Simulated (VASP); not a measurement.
Set up this calculation in VASP 6.6.1, as the native input.

```
Task                   : single point
Functional             : PBE
Potentials or basis    : VASP PAW PBE potentials, release 64 (Sr_sv, Ga_d)
Cutoff                 : 520 eV
k mesh                 : 12 × 12 × 6
Occupations            : gaussian, width 0.1 eV
Spin                   : no spin polarisation
Dipole correction      : no
Further INCAR settings : ALGO = Fast; EDIFF = 1e-07; NBANDS = 24
```

The structure of Sr2Ga lies in POSCAR:

```
Sr2Ga
1.0
    4.2075161750      0.0000000000      0.0000000000
   -2.1037580875      3.6438158944      0.0000000000
    0.0000000000      0.0000000000      8.1426953242
Sr Ga
2 1
Direct
    0.3333333333      0.6666666667      0.2679705806
    0.6666666667      0.3333333333      0.7320294194
    0.0000000000      0.0000000000      0.0000000000
```

The cell was generated, and may not be a known phase.

One way to write it, as run:

INCAR

```
  PREC = Accurate
  ENCUT = 520
  EDIFF = 1E-7
  ISMEAR = 0
  SIGMA = 0.1
  LREAL = False
  LASPH = True
  NELM = 80
  ALGO = Fast
  ISIF = 2
  LWAVE = False
  LCHARG = False
  GGA = PE
  NBANDS = 24
```

KPOINTS

```
Automatic mesh
0
Gamma
  12 12 6
```

Potentials or basis: VASP PAW PBE potentials, release 64 (Sr_sv, Ga_d).

The run is started by

```bash
$ cat potpaw_PBE.64/Sr_sv/POTCAR potpaw_PBE.64/Ga_d/POTCAR > POTCAR
$ mpirun -np 1 vasp_std > vasp.out
```

It gave:

| Quantity | Value |
| --- | --- |
| Pressure | 0.0 GPa |
| Largest force | 0.004 eV/Å |
| Band gap on the k mesh | zero (an odd number of electrons rules out a gap without spin polarisation) |

Wall time 31 min on 1 thread of Oxide Virtual Turin-like Processor, on a shared host, peak memory 0.41 GiB.
